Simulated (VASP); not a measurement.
Input of a VASP 6.6.1 run:

The input INCAR:

```
SYSTEM = PbS
PREC     = Accurate       ! precision mode
ENCUT    = 600            ! plane-wave cutoff, eV
EDIFF    = 1E-8           ! SCF threshold, eV
ISMEAR   = -1             ! smearing method
SIGMA    = 0.05           ! smearing width, eV
LREAL    = .FALSE.        ! projectors in reciprocal space
LASPH    = .TRUE.         ! aspherical terms in the spheres
NELM     = 100            ! most SCF steps
ALGO     = Normal         ! electronic algorithm
ISIF     = 3              ! what is computed and relaxed
LWAVE    = .FALSE.        ! write WAVECAR
LCHARG   = .FALSE.        ! write CHGCAR
GGA      = PE             ! functional
IBRION   = 6              ! ionic algorithm
NFREE    = 2            
POTIM    = 0.015          ! step
NSW      = 1              ! ionic steps
```

Contents of KPOINTS:

```
Automatic mesh
0
G
  6 6 6
  0 0 0
```

The input POSCAR:

```
PbS
1.0
    0.0000000000      2.9657500000      2.9657500000
    2.9657500000      0.0000000000      2.9657500000
    2.9657500000      2.9657500000      0.0000000000
Pb S
1 1
Direct
    0.0000000000      0.0000000000      0.0000000000
    0.5000000000      0.5000000000      0.5000000000
```

Potentials or basis: VASP PAW PBE potentials, release 64 (Pb_d, S).

Command:

```bash
$ cat potpaw_PBE.64/Pb_d/POTCAR potpaw_PBE.64/S/POTCAR > POTCAR
$ mpirun -np 1 vasp_std > vasp.out
```

Problem. Estimate the elastic constants C11, C12, C44.

Solution. 150, 18, 19 GPa.

Problem. Predict the Voigt bulk modulus.

Solution. 62 GPa.

Problem. Estimate the highest phonon frequency at Γ, LO-TO splitting left out.

Solution. 57 cm⁻¹.

Elastic tensor in Voigt notation (GPa, in the Cartesian axes of the cell as first typed):
```
150  18  18   0   0   0
 18 150  18   0   0   0
 18  18 150   0   0   0
  0   0   0  19   0   0
  0   0   0   0  19   0
  0   0   0   0   0  19
```

Pressure term: the cell is under a pressure of 2.2 GPa, the mean of the first three numbers on OUTCAR's first "in kB" line. With IBRION = 6, VASP's tables follow a convention in which the nine constants of the upper-left block (C11, C12, …, C33) lack the cell's pressure, while stability, moduli and sound speeds follow from the slopes of stress against strain, which include it. So 2.2 GPa was added to those nine, and the others, such as C44, are unchanged. That makes C11 150 GPa in place of 148, and the Voigt bulk modulus 62 GPa in place of 60.

Caveat: the cell is under stress, which shifts elastic constants.

Run time: the PBE elastic-constant run behind this (2 atoms in its input) took 6.4 min (wall time) on one MPI rank of AMD EPYC 9R45 (Zen 5). The host was shared with other jobs, which can slow a run.
